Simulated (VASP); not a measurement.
Input of a VASP 6.6.1 run:

The input INCAR:

```
SYSTEM = Sn2Ge
  ALGO = Normal
  EDIFF = 1E-7
  ENCUT = 520
  GGA = PE
  ISIF = 2
  ISMEAR = -1
  LASPH = .True.
  LCHARG = .False.
  LREAL = .False.
  LWAVE = .False.
  NBANDS = 51
  NELM = 60
  PREC = Accurate
  SIGMA = 0.02
```

The input KPOINTS:

```
k-points
0
Gamma
  6 6 2
  0 0 0
```

POSCAR

```
Sn2Ge
1.0
    4.5113769734      0.0000000000      0.0000000000
   -2.2556884867      3.9069670651      0.0000000000
    0.0000000000      0.0000000000     10.9999751050
Ge Sn
2 4
Direct
    0.0000000000      0.0000000000      0.8859405992
    0.0000000000      0.0000000000      0.1140594008
    0.6666666667      0.3333333333      0.5490957207
    0.3333333333      0.6666666667      0.1894226420
    0.6666666667      0.3333333333      0.8105773580
    0.3333333333      0.6666666667      0.4509042793
```

Potentials or basis: VASP PAW PBE potentials, release 64 (Ge_d, Sn_d).

Launch:

```bash
$ cat potpaw_PBE.64/Ge_d/POTCAR potpaw_PBE.64/Sn_d/POTCAR > POTCAR
$ mpirun -np 1 vasp_std > vasp.out
```

**Question.** Estimate the pressure.

**Answer.** 0.0 GPa.

**Question.** What does it give for the band gap on the k mesh?

**Answer.** Zero (bands 42 and 43 overlap by 0.17 eV).

Forces in eV/Å, atoms in the order of the input:
```
Ge   0.000  0.000  0.000
Ge   0.000  0.000  0.000
Sn   0.000  0.000  0.001
Sn   0.000  0.000 -0.003
Sn   0.000  0.000  0.003
Sn   0.000  0.000 -0.001
```

Caveat: semilocal functionals underestimate gaps, and a narrow one can read as zero; spin-orbit coupling is left out, which moves the levels of the heavy elements.

Run time: the PBE single point behind this (6 atoms in its input) took 4.1 min of wall time on one MPI rank of virtual AMD Turin. The host was shared, so the time is rough.
